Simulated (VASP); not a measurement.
# Ti4H3 (I-43m) in VASP: notebook

Ti4H3 is run at these levels: PBE; tasks: single point, relaxation of cell and atoms.

Everything below comes from runs of VASP 6.6.1. Logs are shortened: lines on timing, memory, paths and dates and some standing lists are left out, and cuts for length are marked.

**1. The cell of the first run**

Symmetry: I-43m, No. 217, cubic system. Conventional cell: a = 5.693 Å, b = 5.693 Å, c = 5.693 Å, α = 90.00°, β = 90.00°, γ = 90.00°. Within 3.1 Å of Ti (site symmetry 3m) lie 6 H at 2.33 to 2.78 Å and 9 Ti at 2.88 to 3.07 Å. Within 3.1 Å of H (site symmetry -42m) lie 8 Ti at 2.33 to 2.78 Å and 4 H at 2.85 Å.

The cell was generated, and may not be a known phase.

**2. Single point, PBE**

The input, INCAR:

```
SYSTEM = Ti4H3
PREC = Accurate
ENCUT = 500
EDIFF = 1E-6
ISMEAR = 0
SIGMA = 0.1
LREAL = .FALSE.
LASPH = .TRUE.
NELM = 120
ALGO = Normal
ISIF = 2
LWAVE = .FALSE.
LCHARG = .FALSE.
GGA = PE
NBANDS = 34
GGA_COMPAT = .FALSE.
```

The input, KPOINTS:

```
Automatic mesh
0
G
  4 4 4
  0 0 0
```

The input, POSCAR:

```
Ti4H3
1.0
   -2.8466658900      2.8466658900      2.8466658900
    2.8466658900     -2.8466658900      2.8466658900
    2.8466658900      2.8466658900     -2.8466658900
Ti H
4 3
Direct
    0.3573173100      0.3573173100      0.3573173100
    0.0000000000      0.0000000000      0.6426826900
    0.0000000000      0.6426826900      0.0000000000
    0.6426826900      0.0000000000      0.0000000000
    0.0000000000      0.5000000000      0.5000000000
    0.5000000000      0.0000000000      0.5000000000
    0.5000000000      0.5000000000      0.0000000000
```

Potentials or basis: VASP PAW PBE potentials, release 64 (Ti_sv, H).

Command:

```
$ cat potpaw_PBE.64/Ti_sv/POTCAR potpaw_PBE.64/H/POTCAR > POTCAR
$ mpirun -np 1 vasp_std > vasp.out
```

OUTCAR:

```text
SYSTEM = Ti4H3
   PREC = Accurate
   ENCUT = 500
   EDIFF = 1E-6
   ISMEAR = 0
   LREAL = .FALSE.
   LASPH = .TRUE.
   NELM = 120
   ISIF = 2
   GGA = PE

 ion  position               nearest neighbor table
   1  0.357  0.357  0.357-   2 2.88   3 2.88   4 2.88
   2  0.000  0.000  0.643-   1 2.88   3 2.88   4 2.88
   3  0.000  0.643  0.000-   1 2.88   2 2.88   4 2.88
   4  0.643  0.000  0.000-   1 2.88   2 2.88   3 2.88
   5  0.000  0.500  0.500-
   6  0.500  0.000  0.500-
   7  0.500  0.500  0.000-

  LATTYP: Found a body centered cubic cell.
 ALAT       =     5.6933317800

  Lattice vectors:

 A1 = (  -2.8466658900,   2.8466658900,   2.8466658900)
 A2 = (   2.8466658900,  -2.8466658900,   2.8466658900)
 A3 = (   2.8466658900,   2.8466658900,  -2.8466658900)

Analysis of symmetry for initial positions (statically):
=====================================================================
 Subroutine PRICEL returns:
 Original cell was already a primitive cell.

 Routine SETGRP: Setting up the symmetry group for a
 body centered cubic supercell.

 Subroutine GETGRP returns: Found 24 space group operations
 (whereof 24 operations were pure point group operations)
 out of a pool of 48 trial point group operations.

The static configuration has the point symmetry T_d .

Analysis of symmetry for dynamics (positions and initial velocities):
=====================================================================
 Subroutine PRICEL returns:
 Original cell was already a primitive cell.

 Routine SETGRP: Setting up the symmetry group for a
 body centered cubic supercell.

 Subroutine GETGRP returns: Found 24 space group operations
 (whereof 24 operations were pure point group operations)
 out of a pool of 48 trial point group operations.

The dynamic configuration has the point symmetry T_d .

 Subroutine INISYM returns: Found 24 space group operations
 (whereof 24 operations are pure point group operations),
 and found     1 'primitive' translations

----------------------------------------------------------------------------------------

                                     Primitive cell

  volume of cell :      92.2719

  direct lattice vectors                    reciprocal lattice vectors
    -2.846665890  2.846665890  2.846665890     0.000000000  0.175644076  0.175644076
     2.846665890 -2.846665890  2.846665890     0.175644076  0.000000000  0.175644076
     2.846665890  2.846665890 -2.846665890     0.175644076  0.175644076  0.000000000

  length of vectors
     4.930569954  4.930569954  4.930569954     0.248398234  0.248398234  0.248398234

  position of ions in fractional coordinates (direct lattice)
     0.357317310  0.357317310  0.357317310
     0.000000000  0.000000000  0.642682690
     0.000000000  0.642682690  0.000000000
     0.642682690  0.000000000  0.000000000
     0.000000000  0.500000000  0.500000000
     0.500000000  0.000000000  0.500000000
     0.500000000  0.500000000  0.000000000

  ion indices of the primitive-cell ions
   primitive index   ion index
                 1           1
                 2           2
                 3           3
                 4           4
                 5           5
                 6           6
                 7           7

----------------------------------------------------------------------------------------

 KPOINTS: Automatic mesh

Automatic generation of k-mesh.
 Grid dimensions read from file:
 generate k-points for:    4    4    4

 Generating k-lattice:

  Cartesian coordinates                     Fractional coordinates (reciprocal lattice)
     0.000000000  0.043911019  0.043911019     0.250000000  0.000000000  0.000000000
     0.043911019  0.000000000  0.043911019     0.000000000  0.250000000  0.000000000
     0.043911019  0.043911019  0.000000000     0.000000000  0.000000000  0.250000000

  Length of vectors
     0.062099559  0.062099559  0.062099559

  Shift w.r.t. Gamma in fractional coordinates (k-lattice)
     0.000000000  0.000000000  0.000000000

 Subroutine IBZKPT returns following result:
 ===========================================

 Found      8 irreducible k-points:

 Following reciprocal coordinates:
            Coordinates               Weight
  0.000000  0.000000  0.000000      1.000000
  0.250000  0.000000  0.000000     12.000000
  0.500000  0.000000  0.000000      6.000000
  0.250000  0.250000  0.000000     24.000000
  0.250000  0.250000  0.250000      2.000000
 -0.250000  0.250000  0.250000      6.000000
  0.500000  0.500000  0.250000     12.000000
  0.500000  0.500000  0.500000      1.000000
   k-points           NKPTS =      8   k-points in BZ     NKDIM =      8   number of bands    NBANDS=     34
   number of dos      NEDOS =    301   number of ions     NIONS =      7
   total plane-waves  NPLWV =  46656
   dimension x,y,z NGX =    36 NGY =   36 NGZ =   36
   dimension x,y,z NGXF=    72 NGYF=   72 NGZF=   72
   ions per type =               4   3
   NGX,Y,Z   is equivalent  to a cutoff of  12.14, 12.14, 12.14 a.u.
   NGXF,Y,Z  is equivalent  to a cutoff of  24.28, 24.28, 24.28 a.u.
 SYSTEM =  Ti4H3
   PREC   = accura    normal or accurate (medium, high low for compatibility)
   ISTART =      0    job   : 0-new  1-cont  2-samecut
   ICHARG =      2    charge: 1-file 2-atom 10-const
   ISPIN  =      1    spin polarized calculation?
   LNONCOLLINEAR =      F non collinear calculations
   LSORBIT =      F    spin-orbit coupling
   LASPH  =      T    aspherical Exc in radial PAW
   ENCUT  =  500.0 eV  36.75 Ry    6.06 a.u.   8.99  8.99  8.99*2*pi/ulx,y,z
   NELM   =    120;   NELMIN=  2; NELMDL= -5     # of ELM steps
   EDIFF  = 0.1E-05   stopping-criterion for ELM
   LREAL  =      F    real-space projection
   EDIFFG = 0.1E-04   stopping-criterion for IOM
   NSW    =      0    number of steps for IOM
   IBRION =     -1    ionic relax: 0-MD 1-quasi-New 2-CG
   NFREE  =      0    steps in history (QN), initial steepest desc. (CG)
   ISIF   =      2    stress and relaxation
   ISYM   =      2    0-nonsym 1-usesym 2-fastsym
   POTIM  = 0.5000    time-step for ionic-motion
   TEBEG  =    0.0;   TEEND  =   0.0 temperature during run
   PSTRESS=    0.0 pullay stress
   NELECT =      51.0000    total number of electrons
   NUPDOWN=      -1.0000    fix difference up-down
   EMIN   =  10.00;   EMAX   =-10.00  energy-range for DOS
   EFERMI =   0.00;   METHOD = LEGACY
   ISMEAR =     0;   SIGMA  =   0.10  broadening in eV -4-tet -1-fermi 0-gaus
   EFERMI_NEDOS =   21; number of points for ismear=-14 and -15
   IALGO  =     38    algorithm
   IMIX   =      4    mixing-type and parameters
     AMIX     =   0.40;   BMIX     =  1.00
     AMIX_MAG =   1.60;   BMIX_MAG =  1.00
  volume/ion in A,a.u.               =      13.18        88.95
  Fermi-wavevector in a.u.,A,eV,Ry     =   1.343513  2.538871 24.558869  1.805026
  Thomas-Fermi vector in A             =   2.471580
   LORBIT       =      0    0 simple, 1 ext, 2 COOP (PROOUT), +10 PAW based schemes
   GGA     = PE    functional components
   LHFCALC =     F    Hartree Fock is set to
   AEXX    =    0.0000 exact exchange contribution
   IVDW    =     0    specifies the selected vdW correction
   LEPSILON=     F    determine dielectric tensor
   LRPA    =     F    only Hartree local field effects (RPA)
 non-spin polarized calculation
 Gauss-broadening in eV      SIGMA  =   0.10
  energy-cutoff  :      500.00
  volume of cell :       92.27
 maximum number of plane-waves:      2382
   NGX = 17   NGY = 17   NGZ = 17

 number of electron      50.9999997 magnetization

 Free energy of the ion-electron system (eV)
  ---------------------------------------------------
  ext. energy  EPLUGINS =         0.00000000
  ---------------------------------------------------
  free energy    TOTEN  =       -39.90278036 eV

  energy without entropy =      -39.86426717  energy(sigma->0) =      -39.88352376

 E-fermi :   6.3133     XC(G=0): -10.6434

 val. band max:        6.2969153948   @ k =   0.2500   0.2500   0.0000
 cond. band min:       6.3243541968   @ k =   0.2500   0.0000   0.0000
 fundamental gap:      0.0274388020
 Fermi energy:         6.3132610175

 k-point     1 :       0.0000    0.0000    0.0000
  band No.  band energies     occupation
      1     -50.8032      2.00000
      2     -50.7170      2.00000
      3     -50.7170      2.00000
      4     -50.7170      2.00000
      5     -27.1414      2.00000
      6     -27.1414      2.00000
[... 26 lines left out ...]
     33       7.5551      0.00000
     34       7.5551      0.00000

 k-point     2 :       0.2500    0.0000    0.0000
  band No.  band energies     occupation
      1     -50.7913      2.00000
      2     -50.7246      2.00000
      3     -50.7213      2.00000
      4     -50.7172      2.00000
      5     -27.1683      2.00000
      6     -27.1546      2.00000
[... 26 lines left out ...]
     33       7.8210      0.00000
     34       7.9359      0.00000

 k-point     3 :       0.5000    0.0000    0.0000
  band No.  band energies     occupation
      1     -50.7741      2.00000
      2     -50.7381      2.00000
      3     -50.7251      2.00000
      4     -50.7173      2.00000
      5     -27.1856      2.00000
      6     -27.1587      2.00000
[... 26 lines left out ...]
     33       7.7667      0.00000
     34       8.2504      0.00000

 k-point     4 :       0.2500    0.2500    0.0000
  band No.  band energies     occupation
      1     -50.7753      2.00000
      2     -50.7331      2.00000
      3     -50.7275      2.00000
      4     -50.7186      2.00000
      5     -27.1842      2.00000
      6     -27.1285      2.00000
[... 26 lines left out ...]
     33       7.9039      0.00000
     34       7.9229      0.00000

 k-point     5 :       0.2500    0.2500    0.2500
  band No.  band energies     occupation
      1     -50.7715      2.00000
      2     -50.7277      2.00000
      3     -50.7277      2.00000
      4     -50.7277      2.00000
      5     -27.1193      2.00000
      6     -27.1088      2.00000
[... 26 lines left out ...]
     33       7.8274      0.00000
     34       7.8274      0.00000

 k-point     6 :      -0.2500    0.2500    0.2500
  band No.  band energies     occupation
      1     -50.7802      2.00000
      2     -50.7274      2.00000
      3     -50.7274      2.00000
      4     -50.7195      2.00000
      5     -27.2032      2.00000
      6     -27.1165      2.00000
[... 26 lines left out ...]
     33       7.9575      0.00000
     34       7.9575      0.00000

 k-point     7 :       0.5000    0.5000    0.2500
  band No.  band energies     occupation
      1     -50.7633      2.00000
      2     -50.7379      2.00000
      3     -50.7322      2.00000
      4     -50.7212      2.00000
      5     -27.2060      2.00000
      6     -27.1347      2.00000
[... 26 lines left out ...]
     33       7.9310      0.00000
     34       8.1042      0.00000

 k-point     8 :       0.5000    0.5000    0.5000
  band No.  band energies     occupation
      1     -50.7414      2.00000
      2     -50.7377      2.00000
      3     -50.7377      2.00000
      4     -50.7377      2.00000
      5     -27.1975      2.00000
      6     -27.1674      2.00000
[... 26 lines left out ...]
     33       7.6023      0.00000
     34       7.6023      0.00000

------------------------ aborting loop because EDIFF is reached ----------------------------------------

  FORCE on cell =-STRESS in cart. coord.  units (eV):
  Direction    XX          YY          ZZ          XY          YZ          ZX
  --------------------------------------------------------------------------------------
  -------------------------------------------------------------------------------------
  Total       -8.5665884     -8.5665884     -8.5665884      0.0000000      0.0000000     -0.0000000
  in kB     -148.7472689   -148.7472689   -148.7472689      0.0000000      0.0000000     -0.0000000
  external PRESSURE =    -148.7472689 kB  Pullay stress =       0.0000000 kB

 VOLUME and BASIS-vectors are now :
 -----------------------------------------------------------------------------
  energy-cutoff  :      500.00
  volume of cell :       92.27
      direct lattice vectors                 reciprocal lattice vectors
    -2.846665890  2.846665890  2.846665890     0.000000000  0.175644076  0.175644076
     2.846665890 -2.846665890  2.846665890     0.175644076  0.000000000  0.175644076
     2.846665890  2.846665890 -2.846665890     0.175644076  0.175644076  0.000000000

 POSITION                                       TOTAL-FORCE (eV/Angst)
 -----------------------------------------------------------------------------------
      1.01716      1.01716      1.01716         0.104078      0.104078      0.104078
      1.82950      1.82950     -1.82950        -0.104078     -0.104078      0.104078
      1.82950     -1.82950      1.82950        -0.104078      0.104078     -0.104078
     -1.82950      1.82950      1.82950         0.104078     -0.104078     -0.104078
      2.84667      0.00000      0.00000         0.000000     -0.000000     -0.000000
      0.00000      2.84667      0.00000         0.000000     -0.000000     -0.000000
      0.00000      0.00000      2.84667         0.000000     -0.000000     -0.000000
 -----------------------------------------------------------------------------------
    total drift:                               -0.000000     -0.000000     -0.000000

  FREE ENERGIE OF THE ION-ELECTRON SYSTEM (eV)
  ---------------------------------------------------
  free  energy   TOTEN  =       -39.9027803609 eV

  energy  without entropy=      -39.8642671674  energy(sigma->0) =      -39.88352376
```

Run time: 56 s. Hardware: 1 thread of Intel Xeon 8481C, shared host; peak memory 0.2 GiB.

What came out:

| Item | Value |
| --- | --- |
| Free energy | -39.9028 eV |
| Pressure | -14.9 GPa |
| Largest force | 0.180 eV/Å |
| Band gap on the k mesh | zero (an odd number of electrons rules out a gap without spin polarisation) |

Forces on the atoms (eV/Å):
```
Ti   0.104  0.104  0.104
Ti  -0.104 -0.104  0.104
Ti  -0.104  0.104 -0.104
Ti   0.104 -0.104 -0.104
H    0.000  0.000  0.000
H    0.000  0.000  0.000
H    0.000  0.000  0.000
```

Caveat: the k points lie up to 0.39 Å⁻¹ apart, too coarse for converged energies and pressures of a metal; an odd number of electrons without spin polarisation forces a metal; a magnetic or distorted state may lie lower.

**3. Single point, PBE**

This run uses another cell than the first one, of 10.79 Å³/atom.

The input, INCAR:

```
  PREC = Accurate
  ENCUT = 500
  EDIFF = 1E-6
  ISMEAR = 0
  SIGMA = 0.1
  LREAL = False
  LASPH = True
  NELM = 120
  ALGO = Normal
  ISIF = 2
  LWAVE = False
  LCHARG = False
  GGA = PE
  NBANDS = 34
  GGA_COMPAT = False
```

The input, KPOINTS:

```
regular mesh
0
Gamma
  10 10 10
```

The input, POSCAR:

```
Ti4H3
1.0
   -2.6626487920      2.6626487920      2.6626487920
    2.6626487920     -2.6626487920      2.6626487920
    2.6626487920      2.6626487920     -2.6626487920
Ti H
4 3
Direct
    0.3746601661      0.3746601661      0.3746601661
    0.0000000000      0.0000000000      0.6253398339
    0.0000000000      0.6253398339      0.0000000000
    0.6253398339      0.0000000000      0.0000000000
    0.0000000000      0.5000000000      0.5000000000
    0.5000000000      0.0000000000      0.5000000000
    0.5000000000      0.5000000000      0.0000000000
```

Potentials or basis: VASP PAW PBE potentials, release 64 (Ti_sv, H).

Command:

```
$ cat potpaw_PBE.64/Ti_sv/POTCAR potpaw_PBE.64/H/POTCAR > POTCAR
$ mpirun -np 1 vasp_std > vasp.out
```

It took 2.9 min on 1 thread of Intel Xeon (Emerald Rapids), shared host; peak memory 0.25 GiB.

The run converged. Its results:

* Free energy: -40.8770 eV
* Pressure: -0.3 GPa
* Largest force: 0.003 eV/Å
* Band gap on the k mesh: zero (an odd number of electrons rules out a gap without spin polarisation)

Forces on the atoms (eV/Å):
```
Ti  -0.002 -0.002 -0.002
Ti   0.002  0.002 -0.002
Ti   0.002 -0.002  0.002
Ti  -0.002  0.002  0.002
H    0.000  0.000  0.000
H    0.000  0.000  0.000
H    0.000  0.000  0.000
```

Levels at points of the mesh, in eV from the Fermi level:
| k point | band 24 | band 25 | band 26 | band 27 | band 28 | band 29 |
| --- | --- | --- | --- | --- | --- | --- |
| (0.00, 0.00, 0.00) | 0.32 | 0.32 | 0.55 | 0.55 | 0.55 | 1.24 |
| (0.50, 0.00, 0.00) | -0.60 | -0.40 | -0.32 | 0.61 | 0.70 | 0.85 |
| (0.50, 0.50, 0.50) | -0.84 | -0.84 | -0.24 | 0.69 | 0.69 | 0.69 |

Caveat: an odd number of electrons without spin polarisation forces a metal; a magnetic or distorted state may lie lower.

(Part 1 of 2 ends here.)

The gap in the log of VASP goes by the Fermi energy; the results here count the filled bands.